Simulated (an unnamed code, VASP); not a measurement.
**One calculation of GaSb, two programs**

Contents of INCAR:

```
SYSTEM = GaSb
ALGO = Normal
EDIFF = 1E-8
ENCUT = 520
GGA = PE
ISIF = 2
ISMEAR = -1
LASPH = .True.
LCHARG = .False.
LEFG = .True.
LREAL = .False.
LWAVE = .False.
NBANDS = 16
NELM = 60
PREC = Accurate
SIGMA = 0.08
```

KPOINTS

```
k-points
0
Gamma
  12 12 12
  0 0 0
```

POSCAR

```
GaSb
1.0
    0.0000000000      3.1201800000      3.0590000000
    3.1201800000      0.0000000000      3.0590000000
    3.1201800000      3.1201800000      0.0000000000
Ga Sb
1 1
Direct
    0.0000000000      0.0000000000      0.0000000000
    0.7500000000      0.7500000000      0.7500000000
```

Input for the unnamed code:

```yaml
crystal:
  lattice:
    - [0.0, 3.12018, 3.059]
    - [3.12018, 0.0, 3.059]
    - [3.12018, 3.12018, 0.0]
  atoms:
    - { symbol: Ga, position: [0.0, 0.0, 0.0] }
    - { symbol: Sb, position: [0.75, 0.75, 0.75] }
kpoints:
  mp_grid: { grid: [12, 12, 12] }
scf:
  occupations: { method: fermi_dirac, width: 0.08 }
hamiltonian:
  xc: pbe
  pseudopotentials: { kind: paw }
output:
  forces: true
  stress: true
  eigenvalues: true
  efg: { contact_densities: true }
  write_density: true
  write_potential: true
  elf: true
  volumetric_format: npy
```

Change from the starting cell: x and y stretched by +2 %, z held, PAW files.

Alike in both runs: task electric field gradients; functional PBE; k mesh 12 × 12 × 12; occupations fermi-dirac, width 0.08 eV; no spin polarisation.

|  | VASP | unnamed code |
| --- | --- | --- |
| version | VASP 6.6.1 | unnamed code |
| potentials or method | VASP PAW PBE potentials, release 64 (Ga_d, Sb) | PAW with the unnamed code's default frozen-core files, scalar-relativistic |
| plane-wave cutoff (eV) | 520 | 420 |
| valence electrons in the cell | 18 | 28 |

|  | VASP | unnamed code | unnamed code less VASP |
| --- | --- | --- | --- |
| pressure (GPa) | 0.4 | 0.3 | -0.07 |
| traceless stress, the component that is largest in VASP (GPa) | 0.53 | 0.53 | +0.001 |
| size of Vzz on the site where it differs most (V/Å²) | 2.4 | 2.8 | +0.40 |

VASP's potentials hold 18 valence electrons a cell and the unnamed code's 28, so a difference there can come from the potentials and not from the codes.

Neither program's run includes spin-orbit coupling.

Run times:

- unnamed code: 21 s of wall time on 1 thread of an Arm Neoverse V2, started by `dft run input.yaml --threads 1 --pin off --max-ram 2048MiB --backend cpu --events-out ev --progress --plain --runs-dir out`.

Each time is that of a single run on a host shared with other jobs, which can slow it. A run may also have computed things that aren't shown. The unnamed code was a development build. These times show the scale of the cost.
